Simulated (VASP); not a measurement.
# MgO (Fm-3m) in VASP: single point with r2SCAN+rVV10

Aim: the single point of MgO with r2SCAN+rVV10.

Everything below comes from runs of VASP 6.6.1. Logs are shortened: lines on timing, memory, paths and dates and some standing lists are left out, and cuts for length are marked.

**Measured values to compare with.**

From “Electronic structure of alkaline earth and post-transition metal oxides”, 2009, arxiv:0908.1581, for a bulk crystal of MgO: band gap 7.83 eV.

The results are compared with them further down.

## 1. The cell of the first run

The structure is cubic, space group Fm-3m (No. 225). Conventional cell: a = 4.204 Å, b = 4.204 Å, c = 4.204 Å, α = 90.00°, β = 90.00°, γ = 90.00°. Within 2.8 Å of Mg (site symmetry m-3m) lie 6 O at 2.10 Å. O (site symmetry m-3m) has 6 Mg at 2.10 Å within 2.8 Å.

## 2. Single point, r2SCAN+rVV10

Input file POSCAR:

```
MgO
1.0
    0.0000000000      2.1021680256      2.1021680256
    2.1021680256      0.0000000000      2.1021680256
    2.1021680256      2.1021680256      0.0000000000
Mg O
1 1
Direct
    0.0000000000      0.0000000000      0.0000000000
    0.5000000000      0.5000000000      0.5000000000
```

Input file INCAR.step1:

```
SYSTEM = MgO
PREC     = Accurate       ! precision mode
ENCUT    = 920            ! plane-wave cutoff, eV
ISMEAR   = 0              ! smearing method
SIGMA    = 0.01           ! smearing width, eV
LREAL    = .False.        ! projectors in reciprocal space
LASPH    = .True.         ! aspherical terms in the spheres
NELM     = 120            ! most SCF steps
NBANDS   = 15             ! bands
GGA      = PE             ! functional
ALGO     = Normal         ! electronic algorithm
EDIFF    = 1E-5           ! SCF threshold, eV
LWAVE    = .True.         ! write WAVECAR
LCHARG   = .False.        ! write CHGCAR
GGA_COMPAT= .False.
```

Input file INCAR.step2:

```
SYSTEM = MgO
PREC     = Accurate       ! precision mode
ENCUT    = 920            ! plane-wave cutoff, eV
EDIFF    = 1E-6           ! SCF threshold, eV
ISMEAR   = 0              ! smearing method
SIGMA    = 0.01           ! smearing width, eV
LREAL    = .False.        ! projectors in reciprocal space
LASPH    = .True.         ! aspherical terms in the spheres
NELM     = 120            ! most SCF steps
ALGO     = Normal         ! electronic algorithm
ISIF     = 2              ! what is computed and relaxed
LWAVE    = .False.        ! write WAVECAR
LCHARG   = .False.        ! write CHGCAR
METAGGA  = R2SCAN         ! meta-GGA
LMIXTAU  = .True.       
LUSE_VDW = .True.       
IVDW_NL  = 2            
BPARAM   = 11.95        
CPARAM   = 0.0093       
NBANDS   = 15             ! bands
ISTART   = 1            
GGA_COMPAT= .False.
```

Input file KPOINTS:

```
Automatic mesh
0
Gamma
  8 8 8
  0 0 0
```

Potentials or basis: VASP PAW PBE potentials, release 64 (Mg_sv, O).

Command:

```sh
> cat potpaw_PBE.64/Mg_sv/POTCAR potpaw_PBE.64/O/POTCAR > POTCAR
> cp INCAR.step1 INCAR
> mpirun -np 1 vasp_std > vasp.out
> cp INCAR.step2 INCAR
> mpirun -np 1 vasp_std > vasp.out
```

OUTCAR:

```text
SYSTEM = MgO
   PREC = Accurate
   ENCUT = 920
   EDIFF = 1E-6
   ISMEAR = 0
   LREAL = .False.
   LASPH = .True.
   NELM = 120
   ISIF = 2
   METAGGA = R2SCAN
   IVDW_NL = 2
   BPARAM = 11.95
   ISTART = 1

 ion  position               nearest neighbor table
   1  0.000  0.000  0.000-   2 2.10   2 2.10   2 2.10   2 2.10   2 2.10   2 2.10
   2  0.500  0.500  0.500-   1 2.10   1 2.10   1 2.10   1 2.10   1 2.10   1 2.10

  LATTYP: Found a face centered cubic cell.
 ALAT       =     4.2043360512

  Lattice vectors:

 A1 = (   0.0000000000,   2.1021680256,   2.1021680256)
 A2 = (   2.1021680256,   0.0000000000,   2.1021680256)
 A3 = (   2.1021680256,   2.1021680256,   0.0000000000)

Analysis of symmetry for initial positions (statically):
=====================================================================
 Subroutine PRICEL returns:
 Original cell was already a primitive cell.

 Routine SETGRP: Setting up the symmetry group for a
 face centered cubic supercell.

 Subroutine GETGRP returns: Found 48 space group operations
 (whereof 48 operations were pure point group operations)
 out of a pool of 48 trial point group operations.

The static configuration has the point symmetry O_h .

Analysis of symmetry for dynamics (positions and initial velocities):
=====================================================================
 Subroutine PRICEL returns:
 Original cell was already a primitive cell.

 Routine SETGRP: Setting up the symmetry group for a
 face centered cubic supercell.

 Subroutine GETGRP returns: Found 48 space group operations
 (whereof 48 operations were pure point group operations)
 out of a pool of 48 trial point group operations.

The dynamic configuration has the point symmetry O_h .

 Subroutine INISYM returns: Found 48 space group operations
 (whereof 48 operations are pure point group operations),
 and found     1 'primitive' translations

----------------------------------------------------------------------------------------

                                     Primitive cell

  volume of cell :      18.5794

  direct lattice vectors                    reciprocal lattice vectors
     0.000000000  2.102168026  2.102168026    -0.237849684  0.237849684  0.237849684
     2.102168026  0.000000000  2.102168026     0.237849684 -0.237849684  0.237849684
     2.102168026  2.102168026  0.000000000     0.237849684  0.237849684 -0.237849684

  length of vectors
     2.972914532  2.972914532  2.972914532     0.411967737  0.411967737  0.411967737

  position of ions in fractional coordinates (direct lattice)
     0.000000000  0.000000000  0.000000000
     0.500000000  0.500000000  0.500000000

  ion indices of the primitive-cell ions
   primitive index   ion index
                 1           1
                 2           2

----------------------------------------------------------------------------------------

 KPOINTS: Automatic mesh

Automatic generation of k-mesh.
 Grid dimensions read from file:
 generate k-points for:    8    8    8

 Generating k-lattice:

  Cartesian coordinates                     Fractional coordinates (reciprocal lattice)
    -0.029731210  0.029731210  0.029731210     0.125000000  0.000000000  0.000000000
     0.029731210 -0.029731210  0.029731210     0.000000000  0.125000000  0.000000000
     0.029731210  0.029731210 -0.029731210     0.000000000  0.000000000  0.125000000

  Length of vectors
     0.051495967  0.051495967  0.051495967

  Shift w.r.t. Gamma in fractional coordinates (k-lattice)
     0.000000000  0.000000000  0.000000000

 Subroutine IBZKPT returns following result:
 ===========================================

 Found     29 irreducible k-points:

 Following reciprocal coordinates:
            Coordinates               Weight
  0.000000  0.000000  0.000000      1.000000
  0.125000  0.000000  0.000000      8.000000
  0.250000  0.000000  0.000000      8.000000
  0.375000  0.000000  0.000000      8.000000
  0.500000  0.000000  0.000000      4.000000
  0.125000  0.125000  0.000000      6.000000
[... 16 lines left out ...]
  0.500000  0.250000  0.125000     48.000000
 -0.375000  0.250000  0.125000     24.000000
 [... further k-points ...]
   k-points           NKPTS =     29   k-points in BZ     NKDIM =     29   number of bands    NBANDS=     15
   number of dos      NEDOS =    301   number of ions     NIONS =      2
   total plane-waves  NPLWV =  27000
   dimension x,y,z NGX =    30 NGY =   30 NGZ =   30
   dimension x,y,z NGXF=    60 NGYF=   60 NGZF=   60
   ions per type =               1   1
   NGX,Y,Z   is equivalent  to a cutoff of  16.78, 16.78, 16.78 a.u.
   NGXF,Y,Z  is equivalent  to a cutoff of  33.55, 33.55, 33.55 a.u.
 SYSTEM =  MgO
   PREC   = accura    normal or accurate (medium, high low for compatibility)
   ISTART =      1    job   : 0-new  1-cont  2-samecut
   ICHARG =      0    charge: 1-file 2-atom 10-const
   ISPIN  =      1    spin polarized calculation?
   LNONCOLLINEAR =      F non collinear calculations
   LSORBIT =      F    spin-orbit coupling
   LASPH  =      T    aspherical Exc in radial PAW
   ENCUT  =  920.0 eV  67.62 Ry    8.22 a.u.   7.35  7.35  7.35*2*pi/ulx,y,z
   NELM   =    120;   NELMIN=  2; NELMDL=  0     # of ELM steps
   EDIFF  = 0.1E-05   stopping-criterion for ELM
   LREAL  =      F    real-space projection
[... 7 lines left out ...]
   TEBEG  =    0.0;   TEEND  =   0.0 temperature during run
   PSTRESS=    0.0 pullay stress
   NELECT =      16.0000    total number of electrons
   NUPDOWN=      -1.0000    fix difference up-down
   EMIN   =  10.00;   EMAX   =-10.00  energy-range for DOS
   EFERMI =   0.00;   METHOD = LEGACY
   ISMEAR =     0;   SIGMA  =   0.01  broadening in eV -4-tet -1-fermi 0-gaus
   EFERMI_NEDOS =   21; number of points for ismear=-14 and -15
   IALGO  =     38    algorithm
   IMIX   =      4    mixing-type and parameters
     AMIX     =   0.40;   BMIX     =  1.00
     AMIX_MAG =   1.60;   BMIX_MAG =  1.00
  volume/ion in A,a.u.               =       9.29        62.69
  Fermi-wavevector in a.u.,A,eV,Ry     =   1.557534  2.943312 33.006518  2.425911
  Thomas-Fermi vector in A             =   2.661170
   LORBIT       =      0    0 simple, 1 ext, 2 COOP (PROOUT), +10 PAW based schemes
   METAGGA = R2SCAN    functional components
   LHFCALC =     F    Hartree Fock is set to
   AEXX    =    0.0000 exact exchange contribution
   IVDW_NL    =     2    kernel type
   BPARAM     =11.9500
   IVDW    =     0    specifies the selected vdW correction
   LEPSILON=     F    determine dielectric tensor
   LRPA    =     F    only Hartree local field effects (RPA)
 non-spin polarized calculation
 Gauss-broadening in eV      SIGMA  =   0.01
  energy-cutoff  :      920.00
  volume of cell :       18.58
 maximum number of plane-waves:      1243
 NGX is ok and might be reduce to    30

 number of electron      15.9999999 magnetization

 Free energy of the ion-electron system (eV)
  ---------------------------------------------------
  ext. energy  EPLUGINS =         0.00000000
  ---------------------------------------------------
  free energy    TOTEN  =       -15.67958096 eV

  energy without entropy =      -15.67958096  energy(sigma->0) =      -15.67958096

 E-fermi :   2.6404     XC(G=0): -12.1144

 val. band max:        2.5328236423   @ k =   0.0000   0.0000   0.0000
 cond. band min:       8.1894342529   @ k =   0.0000   0.0000   0.0000
 fundamental gap:      5.6566106106
 Fermi energy:         2.6403925166

 k-point     1 :       0.0000    0.0000    0.0000
  band No.  band energies     occupation
      1     -72.3671      2.00000
      2     -37.4557      2.00000
      3     -37.4557      2.00000
      4     -37.4557      2.00000
      5     -15.6869      2.00000
      6       2.5328      2.00000
      7       2.5328      2.00000
      8       2.5328      2.00000
      9       8.1894      0.00000
     10      19.3849      0.00000
     11      19.3849      0.00000
     12      19.3849      0.00000
     13      23.4787      0.00000
     14      25.3613      0.00000
     15      25.3613      0.00000

 k-point     2 :       0.1250    0.0000    0.0000
  band No.  band energies     occupation
      1     -72.3657      2.00000
      2     -37.4687      2.00000
      3     -37.4569      2.00000
      4     -37.4569      2.00000
      5     -15.5199      2.00000
      6       1.6028      2.00000
      7       2.4253      2.00000
      8       2.4253      2.00000
      9       9.0910      0.00000
     10      17.6977      0.00000
     11      19.7695      0.00000
     12      19.7695      0.00000
     13      24.4390      0.00000
     14      24.4390      0.00000
     15      25.7797      0.00000

 k-point     3 :       0.2500    0.0000    0.0000
  band No.  band energies     occupation
      1     -72.3626      2.00000
      2     -37.4999      2.00000
      3     -37.4599      2.00000
      4     -37.4599      2.00000
      5     -15.0892      2.00000
      6      -0.1168      2.00000
      7       2.1772      2.00000
      8       2.1772      2.00000
      9      10.5652      0.00000
     10      16.1777      0.00000
     11      20.3414      0.00000
     12      20.3414      0.00000
     13      24.0425      0.00000
     14      24.0425      0.00000
     15      26.1980      0.00000
[... 343 lines left out ...]
 k-point    23 :       0.5000    0.2500    0.1250
  band No.  band energies     occupation
      1     -72.3580      2.00000
      2     -37.5219      2.00000
      3     -37.4832      2.00000
      4     -37.4687      2.00000
      5     -14.4211      2.00000
      6      -1.1882      2.00000
      7       0.7889      2.00000
      8       1.6392      2.00000
      9      13.0322      0.00000
     10      15.2578      0.00000
     11      17.7378      0.00000
     12      21.0204      0.00000
     13      23.5419      0.00000
     14      26.4260      0.00000
     15      30.2834      0.00000

 k-point    24 :      -0.3750    0.2500    0.1250
  band No.  band energies     occupation
      1     -72.3570      2.00000
      2     -37.5290      2.00000
      3     -37.4852      2.00000
      4     -37.4713      2.00000
      5     -14.2579      2.00000
      6      -1.4853      2.00000
      7       0.5796      2.00000
      8       1.5177      2.00000
      9      13.1789      0.00000
     10      15.9073      0.00000
     11      17.2968      0.00000
     12      20.7611      0.00000
     13      24.3791      0.00000
     14      26.1347      0.00000
     15      30.4177      0.00000

 [... further k-points ...]

------------------------ aborting loop because EDIFF is reached ----------------------------------------

  FORCE on cell =-STRESS in cart. coord.  units (eV):
  Direction    XX          YY          ZZ          XY          YZ          ZX
  --------------------------------------------------------------------------------------
  -------------------------------------------------------------------------------------
  Total       -0.0695948     -0.0695948     -0.0695948      0.0000000     -0.0000000     -0.0000000
  in kB       -6.0014343     -6.0014343     -6.0014343      0.0000000     -0.0000000     -0.0000000
  external PRESSURE =      -6.0014343 kB  Pullay stress =       0.0000000 kB

 VOLUME and BASIS-vectors are now :
 -----------------------------------------------------------------------------
  energy-cutoff  :      920.00
  volume of cell :       18.58
      direct lattice vectors                 reciprocal lattice vectors
     0.000000000  2.102168026  2.102168026    -0.237849684  0.237849684  0.237849684
     2.102168026  0.000000000  2.102168026     0.237849684 -0.237849684  0.237849684
     2.102168026  2.102168026  0.000000000     0.237849684  0.237849684 -0.237849684

 POSITION                                       TOTAL-FORCE (eV/Angst)
 -----------------------------------------------------------------------------------
      0.00000      0.00000      0.00000         0.000000      0.000000     -0.000000
      2.10217      2.10217      2.10217        -0.000000     -0.000000      0.000000
 -----------------------------------------------------------------------------------
    total drift:                                0.000000      0.000000      0.000000

  FREE ENERGIE OF THE ION-ELECTRON SYSTEM (eV)
  ---------------------------------------------------
  free  energy   TOTEN  =       -15.6795809580 eV

  energy  without entropy=      -15.6795809580  energy(sigma->0) =      -15.67958096
```

Wall time 93 s (1 thread of Intel Xeon 6975P-C (Granite Rapids), shared host); peak memory 0.28 GiB.

Results:

| Property | Result |
| --- | --- |
| Free energy | -15.6796 eV |
| Pressure | -0.6 GPa |
| Band gap on the k mesh | 5.66 eV |

Caveat: the PAW data sets were made with another functional, which shifts forces and pressure a little.

## 3. Against experiment

Step 2. Against the measured gap of MgO, 7.83 eV (quoted in “Electronic structure of alkaline earth and post-transition metal oxides”, 2009, arxiv:0908.1581), the calculated 5.66 eV is off by -2.17 eV. The value is that of r2SCAN+rVV10, without temperature or zero-point motion.
